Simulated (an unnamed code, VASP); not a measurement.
Ge: VASP beside the unnamed code

INCAR

```
SYSTEM = Ge
PREC     = Accurate       ! precision mode
ENCUT    = 520            ! plane-wave cutoff, eV
EDIFF    = 1E-7           ! SCF threshold, eV
ISMEAR   = 0              ! smearing method
SIGMA    = 0.1            ! smearing width, eV
LREAL    = .False.        ! projectors in reciprocal space
LASPH    = .True.         ! aspherical terms in the spheres
NELM     = 60             ! most SCF steps
ALGO     = Normal         ! electronic algorithm
ISIF     = 2              ! what is computed and relaxed
LWAVE    = .False.        ! write WAVECAR
LCHARG   = .False.        ! write CHGCAR
LDIPOL   = .True.       
IDIPOL   = 3            
DIPOL    = 0.5 0.5 0.500
GGA      = CA             ! functional
NBANDS   = 21             ! bands
```

Contents of KPOINTS:

```
Automatic mesh
0
Gamma
  12 12 1
  0 0 0
```

Contents of POSCAR:

```
Ge
1.0
    4.0220000000      0.0000000000      0.0000000000
   -2.0110000000      3.4831541740      0.0000000000
    0.0000000000      0.0000000000     28.0000000000
Ge
2
Direct
    0.3333333333      0.6666666667      0.5178571429
    0.6666666667      0.3333333333      0.4821428571
```

Input for the unnamed code:

```yaml
crystal:
  lattice:
    - [4.022, 0.0, 0.0]
    - [-2.011, 3.483154174, 0.0]
    - [0.0, 0.0, 28.0]
  atoms:
    - { symbol: Ge, position: [0.3333333333, 0.6666666667, 0.5178571429] }
    - { symbol: Ge, position: [0.6666666667, 0.3333333333, 0.4821428571] }
  periodic: [true, true, false]
basis:
  ecutwfc: 420
kpoints:
  mp_grid: { grid: [12, 12, 1] }
hamiltonian:
  xc: lda
  pseudopotentials: { kind: paw, paw: { folder: soft_1 } }
scf:
  occupations: { method: gaussian, width: 0.1 }
output:
  forces: true
  stress: true
  eigenvalues: true
```

Alike in both runs: task single point; functional LDA; k mesh 12 × 12 × 1; occupations gaussian, width 0.1 eV; no spin polarisation.

```csv
,VASP,unnamed code
version,VASP 6.6.1,unnamed code
potentials or method,"VASP PAW LDA potentials, release 64 (Ge_d), cutoff 520 eV","scalar-relativistic, plane waves, PAW"
valence electrons in the cell,28,28
```

The unnamed code gave:

| Item | Value |
| --- | --- |
| gap on the k mesh at the Fermi level (eV) | none |
| rms of the force components (eV/Å) | 0.891 |

**Question.** Which values does VASP return?

**Answer.** gap on the k mesh at the Fermi level (eV): none; rms of the force components (eV/Å): 0.885.

LDA's correlation is that of Perdew and Zunger in VASP and of Perdew and Wang (1992) in the unnamed code. Atom by atom the forces differ by 0.006 eV/Å (rms over components). A gap of «none» marks a metal or a gap that the smearing closes.

Time and hardware:

- unnamed code: 6.3 s of wall time on 1 thread of an Arm Neoverse V2, started by `dft run input.yaml --threads 1 --pin off --max-ram 3072MiB --backend cpu --events-out ev --progress --plain --runs-dir out`.

Each run was timed once on a host shared with other jobs, which can slow it. A time includes anything else that the run computed. The unnamed code was a development build. These times show the scale of the cost.
